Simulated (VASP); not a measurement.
Here is a VASP 6.6.1 calculation.

INCAR

```
SYSTEM = C
ALGO = Normal ; EDIFF = 1E-6
ENCUT = 600 ; GGA = CA
GGA_COMPAT = .FALSE. ; ISIF = 2
ISMEAR = -1 ; LASPH = .TRUE.
LCHARG = .FALSE. ; LREAL = .FALSE.
LWAVE = .FALSE. ; NBANDS = 8
NELM = 120 ; PREC = Accurate
SIGMA = 0.1
```

Contents of KPOINTS:

```
k-points
0
G
  22 22 22
  0 0 0
```

File POSCAR:

```
C
1.0
   -1.1636084552      1.1636084552      1.1636084552
    1.1636084552     -1.1636084552      1.1636084552
    1.1636084552      1.1636084552     -1.1636084552
C
1
Direct
    0.0000000000      0.0000000000      0.0000000000
```

Potentials or basis: VASP PAW LDA potentials, release 64 (C).

Launch:

```bash
$ cat potpaw_LDA.64/C/POTCAR > POTCAR
$ mpirun -np 1 vasp_std > vasp.out
```

Task: Predict the band gap on the k mesh.

Result: Zero (bands 2 and 3 overlap by 14.85 eV).

Task: Predict the pressure.

Result: 0.4 GPa.

The LDA single point behind this needed 7.9 s of wall time on one MPI rank of Intel Xeon 8481C. The host was shared with other jobs, which can slow a run.
